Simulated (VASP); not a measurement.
## Cr: single point with PBE

Crystal: Cr.

```
CELL_PARAMETERS angstrom
3.89271 0.00000 0.00186
-1.94635 3.37118 -0.00186
-1.94594 1.12349 0.85105
ATOMIC_POSITIONS crystal
Cr 0.00000 0.00000 0.00000
```

| Quantity | Value |
| --- | --- |
| Program | VASP 6.6.1 |
| Task | single point |
| Functional | PBE |
| Potentials or basis | VASP PAW PBE potentials, release 64 (Cr_pv) |
| Cutoff | 520 eV |
| k mesh | 9 × 9 × 39 |
| Occupations | gaussian, width 0.1 eV |
| Spin | no spin polarisation |
| Dipole correction | no |
| Further INCAR settings | ALGO = Fast; EDIFF = 1e-07; NBANDS = 12; ISYM = 0 |

```json
{"Pressure": "9.1 GPa", "Band gap on the k mesh": "zero (bands 6 and 7 overlap by 2.56 eV)"}
```

Stress tensor (GPa, compression positive):
```
13.81 -0.03  0.01
-0.03 13.77 -0.01
 0.01 -0.01 -0.18
```

Levels at points of the mesh, in eV from the Fermi level:
```
           k point  band 2  band 3  band 4  band 5  band 6  band 7  band 8  band 9  band 10  band 11
(0.00, 0.00, 0.00)  -42.66  -42.66   -7.99   -1.32   -1.32   -0.43    1.23    1.23     7.11    21.88
```

Wall time 13 min on 1 thread of Intel Xeon 8259CL, with other jobs on the host, peak memory 0.34 GiB.

Caveat: the stress differs along the axes, from -0 to 14 GPa; the run has no spin polarisation. Spin polarisation is off, so any magnetic state and its effect on volume and gap are missing.
